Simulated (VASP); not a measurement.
Set up this calculation in VASP 6.6.1, as the native input.

* Task: relaxation of the atoms
* Functional: HSE06
* Potentials or basis: VASP PAW PBE potentials, release 64 (Ga_d, As)
* Cutoff: 450 eV
* k mesh: 2 × 2 × 2
* Occupations: fermi-dirac, width 0.1 eV
* Spin: no spin polarisation
* Dipole correction: no
* Grid for exact exchange (PRECFOCK): Normal
* Further INCAR settings: ALGO = Normal; EDIFF = 1e-07; IBRION = 2; EDIFFG = -0.01; NSW = 80
* Share of exact exchange: 0.25
* Screening parameter: 0.2079 1/Å

GaAs:

```
Ga As
1.0
     0.00000    2.82650    2.82650
     2.82650    0.00000    2.82650
     2.82650    2.82650    0.00000
Ga As
1 1
Direct
  0.00000 0.00000 0.00000
  0.25531 0.25531 0.25531
```

One way to write it, as run:

POSCAR

```
GaAs
1.0
    0.0000000000      2.8265000000      2.8265000000
    2.8265000000      0.0000000000      2.8265000000
    2.8265000000      2.8265000000      0.0000000000
Ga As
1 1
Direct
    0.0000000000      0.0000000000      0.0000000000
    0.2553069200      0.2553069200      0.2553069200
```

INCAR.step1

```
PREC     = Accurate       # precision mode
ENCUT    = 450            # plane-wave cutoff, eV
EDIFF    = 1E-5           # SCF threshold, eV
ISMEAR   = -1             # smearing method
SIGMA    = 0.1            # smearing width, eV
LREAL    = False          # projectors in reciprocal space
LASPH    = True           # aspherical terms in the spheres
NELM     = 120            # most SCF steps
ALGO     = Normal         # electronic algorithm
LWAVE    = True           # write WAVECAR
LCHARG   = False          # write CHGCAR
GGA      = PE             # functional
NBANDS   = 16             # bands
GGA_COMPAT= False        
IBRION   = 2              # ionic algorithm
EDIFFG   = -0.01          # ionic threshold
NELMIN   = 4            
NSW      = 100            # ionic steps
```

INCAR.step2

```
PREC     = Accurate       # precision mode
ENCUT    = 450            # plane-wave cutoff, eV
EDIFF    = 1E-7           # SCF threshold, eV
ISMEAR   = -1             # smearing method
SIGMA    = 0.1            # smearing width, eV
LREAL    = False          # projectors in reciprocal space
LASPH    = True           # aspherical terms in the spheres
NELM     = 120            # most SCF steps
ALGO     = Normal         # electronic algorithm
ISIF     = 2              # what is computed and relaxed
LWAVE    = False          # write WAVECAR
LCHARG   = False          # write CHGCAR
GGA      = PE             # functional
LHFCALC  = True           # exact exchange
HFSCREEN = 0.2079         # screening, 1/A
PRECFOCK = Normal       
IBRION   = 2              # ionic algorithm
NSW      = 80             # ionic steps
EDIFFG   = -0.01          # ionic threshold
ISTART   = 1            
GGA_COMPAT= False        
NELMIN   = 4
```

KPOINTS

```
Automatic mesh
0
Gamma
  2 2 2
```

Potentials or basis: VASP PAW PBE potentials, release 64 (Ga_d, As).

Command:

```console
$ cat potpaw_PBE.64/Ga_d/POTCAR potpaw_PBE.64/As/POTCAR > POTCAR
$ cp INCAR.step1 INCAR
$ mpirun -np 1 vasp_std > vasp.out
$ cp INCAR.step2 INCAR
$ mpirun -np 1 vasp_std > vasp.out
```

It gave:

```json
{
  "Energy gained by relaxing": "6.8 meV/atom",
  "Ionic steps": "3",
  "Pressure after relaxing": "6.4 GPa",
  "Band gap on the k mesh": "1.84 eV"
}
```

Caveat: the k points lie up to 0.96 Å⁻¹ apart, too coarse for converged energies, forces and pressures; the PAW data sets were made with another functional, which shifts forces and pressure a little.

Wall time 2.2 min on 1 thread of Intel Xeon 8481C (shared host), peak memory 0.27 GiB.
